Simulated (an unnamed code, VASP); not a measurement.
# One calculation of Br, two programs

```xyz
4
Lattice="3.9338 -2.1572 0.0000 3.9338 2.1572 0.0000 0.0000 0.0000 8.5733" Properties=species:S:1:pos:R:3 pbc="T T T"
Br    3.9338    1.5290    1.0207
Br    3.9338   -0.6282    3.2659
Br    3.9338   -1.5290    7.5526
Br    3.9338    0.6282    5.3074
```

Alike in both runs: functional PBE; k mesh 6 × 6 × 4; occupations gaussian, width 0.1 eV; no spin polarisation.

The unnamed code relaxed the structure, and its values are those at the end. VASP's run is a single point on that final structure, the one shown.

|  | VASP | unnamed code |
| --- | --- | --- |
| version | VASP 6.6.1 | unnamed code |
| potentials or method | VASP PAW PBE potentials, release 64 (Br) | scalar-relativistic, plane waves, PAW |
| plane-wave cutoff (eV) | 520 | 420 |
| valence electrons in the cell | 28 | 28 |

```csv
,VASP,unnamed code,unnamed code less VASP
gap on the k mesh at the Fermi level (eV),1.44,1.44,-0.001
least direct gap on the mesh (eV),1.44,1.44,-0.001
pressure (GPa),0.2,0.2,-0.01
rms of the force components (eV/Å),0.025,0.028,+0.0028
```

With one functional, cell and mesh, what is left measures potentials, basis and numerics.

Run times:

|  | unnamed code | VASP |
| --- | --- | --- |
| wall time | 28 s | not given |
| run on | 1 thread | 1 core |
| processor | Arm Neoverse V2 | AMD EPYC 9R45 (Zen 5) |
| launch command | `dft run input.yaml --threads 1 --pin off --max-ram 2560MiB --backend cpu --events-out ev --progress --plain --runs-dir out` | `mpirun -np 1 vasp_std > vasp.out` |

Each time is that of a single run on a host shared with other jobs, which can slow it. The unnamed code's time covers its whole relaxation, of 6 steps. The unnamed code was a development build.
